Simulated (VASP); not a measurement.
# Sr2PbSe3 (P-4m2) in VASP: further runs, part 2 of 2

VASP 6.6.1. Earlier steps stand in the parts before.

### 3 Single point, r2SCAN+rVV10

This run uses another cell than the first one, of 29.12 Å³/atom.

Input file POSCAR:

```
Sr2PbSe3
1.0
    4.3196530761      0.0000000000      0.0000000000
    0.0000000000      4.3196530761      0.0000000000
    0.0000000000      0.0000000000      9.3649265673
Sr Pb Se
2 1 3
Direct
    0.0000000000      0.5000000000      0.6674475579
    0.5000000000      0.0000000000      0.3325524421
    0.0000000000      0.0000000000      0.0000000000
    0.5000000000      0.5000000000      0.0000000000
    0.0000000000      0.5000000000      0.3356119181
    0.5000000000      0.0000000000      0.6643880819
```

Input file INCAR.step1:

```
SYSTEM = Sr2PbSe3
ALGO = Normal ; EDIFF = 1E-4
ENCUT = 520 ; GGA = PE
ISMEAR = -1 ; LASPH = .TRUE.
LCHARG = .FALSE. ; LREAL = .FALSE.
LWAVE = .TRUE. ; NBANDS = 35
NELM = 80 ; PREC = Accurate
SIGMA = 0.03
```

Input file INCAR.step2:

```
SYSTEM = Sr2PbSe3
ALGO = Normal ; BPARAM = 11.95
CPARAM = 0.0093 ; EDIFF = 1E-6
ENCUT = 520 ; ISIF = 2
ISMEAR = -1 ; ISTART = 1
IVDW_NL = 2 ; LASPH = .TRUE.
LCHARG = .FALSE. ; LMIXTAU = .TRUE.
LREAL = .FALSE. ; LUSE_VDW = .TRUE.
LWAVE = .FALSE. ; METAGGA = R2SCAN
NBANDS = 35 ; NELM = 80
PREC = Accurate ; SIGMA = 0.03
```

Input file KPOINTS:

```
k-points
0
G
  6 6 4
  0 0 0
```

Potentials or basis: VASP PAW PBE potentials, release 64 (Sr_sv, Pb_d, Se).

On the command line:

```
$ cat potpaw_PBE.64/Sr_sv/POTCAR potpaw_PBE.64/Pb_d/POTCAR potpaw_PBE.64/Se/POTCAR > POTCAR
$ cp INCAR.step1 INCAR
$ mpirun -np 1 vasp_std > vasp.out
$ cp INCAR.step2 INCAR
$ mpirun -np 1 vasp_std > vasp.out
```

OUTCAR:

```text
SYSTEM = Sr2PbSe3
   BPARAM = 11.95
   EDIFF = 1E-6
   ENCUT = 520
   ISIF = 2
   ISMEAR = -1
   ISTART = 1
   IVDW_NL = 2
   LASPH = .TRUE.
   LREAL = .FALSE.
   METAGGA = R2SCAN
   NELM = 80
   PREC = Accurate

 ion  position               nearest neighbor table
   1  0.000  0.500  0.667-   6 3.05   6 3.05   6 3.05   6 3.05   5 3.11   3 3.79   4 3.79   4 3.79
                             3 3.79   2 4.38   2 4.38   2 4.38   2 4.38
   2  0.500  0.000  0.333-   5 3.05   5 3.05   5 3.05   5 3.05   6 3.11   3 3.79   3 3.79   4 3.79
                             4 3.79   1 4.38   1 4.38   1 4.38   1 4.38
   3  0.000  0.000  0.000-   4 3.05   4 3.05   4 3.05   4 3.05   2 3.79   2 3.79   1 3.79   1 3.79

   4  0.500  0.500  0.000-   3 3.05   3 3.05   3 3.05   3 3.05   2 3.79   1 3.79   1 3.79   2 3.79

   5  0.000  0.500  0.336-   2 3.05   2 3.05   2 3.05   2 3.05   1 3.11
   6  0.500  0.000  0.664-   1 3.05   1 3.05   1 3.05   1 3.05   2 3.11

  LATTYP: Found a simple tetragonal cell.
 ALAT       =     4.3196530761
 C/A-ratio  =     2.1679811787

  Lattice vectors:

 A1 = (   4.3196530761,   0.0000000000,   0.0000000000)
 A2 = (   0.0000000000,   4.3196530761,   0.0000000000)
 A3 = (   0.0000000000,   0.0000000000,   9.3649265673)

Analysis of symmetry for initial positions (statically):
=====================================================================
 Subroutine PRICEL returns:
 Original cell was already a primitive cell.

 Routine SETGRP: Setting up the symmetry group for a
 simple tetragonal supercell.

 Subroutine GETGRP returns: Found  8 space group operations
 (whereof  8 operations were pure point group operations)
 out of a pool of 16 trial point group operations.

The static configuration has the point symmetry D_2d.

Analysis of symmetry for dynamics (positions and initial velocities):
=====================================================================
 Subroutine PRICEL returns:
 Original cell was already a primitive cell.

 Routine SETGRP: Setting up the symmetry group for a
 simple tetragonal supercell.

 Subroutine GETGRP returns: Found  8 space group operations
 (whereof  8 operations were pure point group operations)
 out of a pool of 16 trial point group operations.

The dynamic configuration has the point symmetry D_2d.

 Subroutine INISYM returns: Found  8 space group operations
 (whereof  8 operations are pure point group operations),
 and found     1 'primitive' translations

----------------------------------------------------------------------------------------

                                     Primitive cell

  volume of cell :     174.7439

  direct lattice vectors                    reciprocal lattice vectors
     4.319653076  0.000000000  0.000000000     0.231500072  0.000000000  0.000000000
     0.000000000  4.319653076  0.000000000     0.000000000  0.231500072  0.000000000
     0.000000000  0.000000000  9.364926567     0.000000000  0.000000000  0.106781403

  length of vectors
     4.319653076  4.319653076  9.364926567     0.231500072  0.231500072  0.106781403

  position of ions in fractional coordinates (direct lattice)
     0.000000000  0.500000000  0.667447558
     0.500000000  0.000000000  0.332552442
     0.000000000  0.000000000  0.000000000
     0.500000000  0.500000000  0.000000000
[... 42 lines left out ...]
  0.333333  0.000000  0.000000      4.000000
  0.500000  0.000000  0.000000      2.000000
  0.166667  0.166667  0.000000      4.000000
  0.333333  0.166667  0.000000      8.000000
[... 16 lines left out ...]
  0.333333  0.000000  0.500000      4.000000
  0.500000  0.000000  0.500000      2.000000
 [... further k-points ...]
   k-points           NKPTS =     30   k-points in BZ     NKDIM =     30   number of bands    NBANDS=     35
   number of dos      NEDOS =    301   number of ions     NIONS =      6
   total plane-waves  NPLWV =  71680
   dimension x,y,z NGX =    32 NGY =   32 NGZ =   70
   dimension x,y,z NGXF=    64 NGYF=   64 NGZF=  140
   ions per type =               2   1   3
   NGX,Y,Z   is equivalent  to a cutoff of  12.32, 12.32, 12.43 a.u.
   NGXF,Y,Z  is equivalent  to a cutoff of  24.63, 24.63, 24.85 a.u.
 SYSTEM =  Sr2PbSe3
   PREC   = accura    normal or accurate (medium, high low for compatibility)
   ISTART =      1    job   : 0-new  1-cont  2-samecut
   ICHARG =      0    charge: 1-file 2-atom 10-const
   ISPIN  =      1    spin polarized calculation?
   LNONCOLLINEAR =      F non collinear calculations
   LSORBIT =      F    spin-orbit coupling
   LASPH  =      T    aspherical Exc in radial PAW
   ENCUT  =  520.0 eV  38.22 Ry    6.18 a.u.   8.03  8.03 17.41*2*pi/ulx,y,z
   NELM   =     80;   NELMIN=  2; NELMDL=  0     # of ELM steps
   EDIFF  = 0.1E-05   stopping-criterion for ELM
   LREAL  =      F    real-space projection
   EDIFFG = 0.1E-04   stopping-criterion for IOM
   NSW    =      0    number of steps for IOM
   IBRION =     -1    ionic relax: 0-MD 1-quasi-New 2-CG
   NFREE  =      0    steps in history (QN), initial steepest desc. (CG)
   ISIF   =      2    stress and relaxation
   ISYM   =      2    0-nonsym 1-usesym 2-fastsym
   POTIM  = 0.5000    time-step for ionic-motion
   TEBEG  =    0.0;   TEEND  =   0.0 temperature during run
   PSTRESS=    0.0 pullay stress
   NELECT =      52.0000    total number of electrons
   NUPDOWN=      -1.0000    fix difference up-down
   EMIN   =  10.00;   EMAX   =-10.00  energy-range for DOS
   EFERMI =   0.00;   METHOD = LEGACY
   ISMEAR =    -1;   SIGMA  =   0.03  broadening in eV -4-tet -1-fermi 0-gaus
   EFERMI_NEDOS =   21; number of points for ismear=-14 and -15
   IALGO  =     38    algorithm
   IMIX   =      4    mixing-type and parameters
     AMIX     =   0.40;   BMIX     =  1.00
     AMIX_MAG =   1.60;   BMIX_MAG =  1.00
  volume/ion in A,a.u.               =      29.12       196.54
  Fermi-wavevector in a.u.,A,eV,Ry     =   1.092971  2.065415 16.253319  1.194585
  Thomas-Fermi vector in A             =   2.229247
   LORBIT       =      0    0 simple, 1 ext, 2 COOP (PROOUT), +10 PAW based schemes
   METAGGA = R2SCAN    functional components
   LHFCALC =     F    Hartree Fock is set to
   AEXX    =    0.0000 exact exchange contribution
   IVDW_NL    =     2    kernel type
   BPARAM     =11.9500
   IVDW    =     0    specifies the selected vdW correction
   LEPSILON=     F    determine dielectric tensor
   LRPA    =     F    only Hartree local field effects (RPA)
 non-spin polarized calculation
  energy-cutoff  :      520.00
  volume of cell :      174.74
 maximum number of plane-waves:      4792
   NGX = 17   NGY = 17   NGZ = 35

 number of electron      52.0000009 magnetization

 Free energy of the ion-electron system (eV)
  ---------------------------------------------------
  ext. energy  EPLUGINS =         0.00000000
  ---------------------------------------------------
  free energy    TOTEN  =      -137.44054568 eV

  energy without entropy =     -137.44054116  energy(sigma->0) =     -137.44054342

 E-fermi :   3.1896     XC(G=0):  -9.6808

 val. band max:        2.9253873202   @ k =   0.0000   0.0000   0.0000
 cond. band min:       3.4143330191   @ k =   0.5000   0.5000   0.5000
 fundamental gap:      0.4889456989
 Fermi energy:         3.1895825709

 k-point     1 :       0.0000    0.0000    0.0000
  band No.  band energies     occupation
      1     -32.7483      2.00000
      2     -32.7397      2.00000
      3     -14.7427      2.00000
      4     -14.6575      2.00000
      5     -14.6575      2.00000
      6     -14.5682      2.00000
[... 901 lines left out ...]
     34       8.9093      0.00000
     35       9.0021      0.00000

 [... further k-points ...]

------------------------ aborting loop because EDIFF is reached ----------------------------------------

  FORCE on cell =-STRESS in cart. coord.  units (eV):
  Direction    XX          YY          ZZ          XY          YZ          ZX
  --------------------------------------------------------------------------------------
  -------------------------------------------------------------------------------------
  Total        0.2702506      0.2702506      0.1634793      0.0000000      0.0000000      0.0000000
  in kB        2.4778506      2.4778506      1.4988952      0.0000000      0.0000000      0.0000000
  external PRESSURE =       2.1515321 kB  Pullay stress =       0.0000000 kB

 VOLUME and BASIS-vectors are now :
 -----------------------------------------------------------------------------
  energy-cutoff  :      520.00
  volume of cell :      174.74
      direct lattice vectors                 reciprocal lattice vectors
     4.319653076  0.000000000  0.000000000     0.231500072  0.000000000  0.000000000
     0.000000000  4.319653076  0.000000000     0.000000000  0.231500072  0.000000000
     0.000000000  0.000000000  9.364926567     0.000000000  0.000000000  0.106781403

 POSITION                                       TOTAL-FORCE (eV/Angst)
 -----------------------------------------------------------------------------------
      0.00000      2.15983      6.25060        -0.000000     -0.000000      0.011346
      2.15983      0.00000      3.11433         0.000000     -0.000000     -0.011346
      0.00000      0.00000      0.00000        -0.000000     -0.000000      0.000000
      2.15983      2.15983      0.00000        -0.000000      0.000000      0.000000
      0.00000      2.15983      3.14298        -0.000000     -0.000000     -0.001215
      2.15983      0.00000      6.22195        -0.000000     -0.000000      0.001215
 -----------------------------------------------------------------------------------
    total drift:                                0.000000     -0.000000      0.000000

  FREE ENERGIE OF THE ION-ELECTRON SYSTEM (eV)
  ---------------------------------------------------
  free  energy   TOTEN  =      -137.4405456809 eV

  energy  without entropy=     -137.4405411647  energy(sigma->0) =     -137.44054342
```

Wall time 4.7 min (1 thread of Intel Xeon 6975P-C (Granite Rapids), shared host); peak memory 0.66 GiB.

Results:

| Property | Result |
| --- | --- |
| Free energy | -137.4405 eV |
| Pressure | 0.2 GPa |
| Largest force | 0.011 eV/Å |
| Band gap on the k mesh | 0.49 eV (least direct gap 1.20 eV) |

Forces in eV/Å, atoms in the order of the input:
```
Sr   0.000  0.000  0.011
Sr   0.000  0.000 -0.011
Pb   0.000  0.000  0.000
Se   0.000  0.000  0.000
Se   0.000  0.000 -0.001
Se   0.000  0.000  0.001
```

Stress tensor (GPa, compression positive):
```
0.25 0.00 0.00
0.00 0.25 0.00
0.00 0.00 0.15
```

Caveat: the PAW data sets were made with another functional, which shifts forces and pressure a little; spin-orbit coupling is left out, which moves the levels of the heavy elements.

### 4 Relaxation of cell and atoms, PBEsol

This run uses another cell than the first one, of 35.10 Å³/atom.

Input file INCAR:

```
ALGO = Normal ; EDIFF = 1E-6
EDIFFG = -0.01 ; ENCUT = 600
GGA = PS ; IBRION = 2
ISIF = 3 ; ISMEAR = -1
LASPH = T ; LCHARG = F
LREAL = F ; LWAVE = F
NELM = 100 ; NSW = 100
PREC = Accurate ; SIGMA = 0.03
```

Input file KPOINTS:

```
k-points
0
Gamma
  6 6 2
```

Input file POSCAR:

```
Sr2PbSe3
1.0
    4.5787265300      0.0000000000      0.0000000000
    0.0000000000      4.5787265300      0.0000000000
    0.0000000000      0.0000000000     10.0442241000
Sr Pb Se
2 1 3
Direct
    0.0000000000      0.5000000000      0.7372320000
    0.5000000000      0.0000000000      0.2627680000
    0.0000000000      0.0000000000      0.0000000000
    0.5000000000      0.5000000000      0.0000000000
    0.0000000000      0.5000000000      0.3774000000
    0.5000000000      0.0000000000      0.6226000000
```

On the command line:

```
$ cat potpaw_PBE.64/Sr_sv/POTCAR potpaw_PBE.64/Pb_d/POTCAR potpaw_PBE.64/Se/POTCAR > POTCAR
$ mpirun -np 1 vasp_std > vasp.out
```

Run time: 18 min. Hardware: 1 thread of Intel Xeon 6975P-C (Granite Rapids), shared host; peak memory 0.5 GiB.

It converged, with:

| Quantity | Value |
| --- | --- |
| Free energy | -27.2322 eV |
| Relaxed volume | 28.29 Å³/atom |
| Relaxed cell | a = 4.303 Å, b = 4.303 Å, c = 9.169 Å, α = 90.00°, β = 90.00°, γ = 90.00° |
| Space group after relaxing (to 0.1 Å) | P-4m2 (No. 115) |
| Energy gained by relaxing | 454.6 meV/atom |
| Ionic steps | 25 |
| Pressure after relaxing | 0.0 GPa |
| Largest force after relaxing | 0.006 eV/Å |
| Band gap on the k mesh | 0.13 eV (least direct gap 1.05 eV) |

Forces on the atoms (eV/Å):
```
Sr   0.000  0.000  0.006
Sr   0.000  0.000 -0.006
Pb   0.000  0.000  0.000
Se   0.000  0.000  0.000
Se   0.000  0.000  0.002
Se   0.000  0.000 -0.002
```

The path:
```tsv
step	energy change (eV)	largest force (eV/Å)	pressure (GPa)	volume (Å³)
1	0.0000	1.6584	-6.11	210.57
2	-1.3426	1.7590	-0.76	172.32
3	-1.3979	1.7243	1.53	164.47
4	-1.8105	1.3587	1.65	163.63
5	-2.5336	0.5584	2.75	161.03
6	-2.5684	0.6026	3.40	160.01
7	-2.5140	0.1198	-3.41	185.51
8	-2.6935	0.3048	-0.20	171.05
9	-2.7227	0.0592	0.02	171.41
10	-2.7228	0.0700	0.00	171.39
11	-2.7228	0.0743	-0.01	171.39
12	-2.7244	0.0566	-0.09	171.35
13	-2.7261	0.0195	-0.25	171.25
14	-2.7269	0.0189	-0.11	170.63
15	-2.7273	0.0200	0.07	169.75
16	-2.7273	0.0195	0.04	169.90
17	-2.7273	0.0177	0.03	169.85
18	-2.7274	0.0114	0.01	169.69
19	-2.7274	0.0109	0.01	169.70
20	-2.7274	0.0140	0.02	169.78
21	-2.7274	0.0124	0.01	169.72
22	-2.7274	0.0120	0.01	169.71
23	-2.7274	0.0114	0.00	169.70
24	-2.7274	0.0101	0.02	169.72
25	-2.7275	0.0060	-0.01	169.76
```

Final structure:
```
Sr Pb Se
1.0
     4.30297    0.00000    0.00000
     0.00000    4.30297    0.00000
     0.00000    0.00000    9.16866
Sr Pb Se
2 1 3
Cartesian
  0.0000 2.1515 6.1440
  2.1515 4.3030 3.0246
  0.0000 4.3030 0.0000
  2.1515 2.1515 0.0000
  0.0000 2.1515 3.0496
  2.1515 4.3030 6.1190
```

Levels at points of the mesh, in eV from the valence-band top:
```tsv
k point	band 22	band 23	band 24	band 25	band 26	band 27	band 28	band 29	band 30	band 31
(0.00, 0.00, 0.00)	-0.88	-0.88	-0.64	-0.64	0.00	1.33	1.79	3.33	3.85	4.04
(0.50, 0.00, 0.00)	-1.74	-1.67	-0.96	-0.71	-0.16	0.89	0.95	1.68	4.72	4.84
(0.50, 0.50, 0.00)	-2.00	-1.95	-1.29	-1.29	-0.29	1.18	2.58	2.69	4.64	4.64
(0.00, 0.00, 0.50)	-1.02	-0.98	-0.98	-0.49	-0.49	0.76	2.68	2.99	3.83	3.91
(0.50, 0.00, 0.50)	-1.79	-1.77	-0.92	-0.66	-0.20	1.01	1.22	1.75	4.78	4.86
(0.50, 0.50, 0.50)	-1.38	-1.32	-1.06	-1.05	-1.05	0.13	3.66	3.96	3.96	4.82
```

Caveat: the volume moved by over 15 % at a fixed basis, so the end points are rough; the PAW data sets were made with another functional, which shifts forces and pressure a little; spin-orbit coupling is left out, which moves the levels of the heavy elements. A k mesh can miss the band edges.

### 5 Overview

```tsv
task	level	cell	k mesh	cutoff (eV)	gap on the mesh (eV)	pressure (GPa)	largest force (eV/Å)
single point	PBEsol	a = 4.296, b = 4.296, c = 9.173 Å, 6 atoms, atomic positions A	6 × 6 × 2	520	0.13	0.2	0.01
single point	r2SCAN+rVV10	a = 4.320, b = 4.320, c = 9.365 Å, 6 atoms, atomic positions B	6 × 6 × 4	520	0.49	0.2	0.01
relaxation of cell and atoms	PBEsol	relaxed from a = 4.579, b = 4.579, c = 10.044 Å, 6 atoms, atomic positions C	6 × 6 × 2	600	0.13	0.0	0.01
```

Alike in all rows: potentials or basis VASP PAW PBE potentials, release 64 (Sr_sv, Pb_d, Se); no spin polarisation; smearing fermi-dirac 0.03 eV.

Caveats: the PAW data sets were made with another functional, which shifts forces and pressure a little; spin-orbit coupling is left out, which moves the levels of the heavy elements; the volume moved by over 15 % at a fixed basis, so the end points are rough (at least some runs).

Total energies depend on the potentials used, so only differences within one code and one set of settings carry meaning.
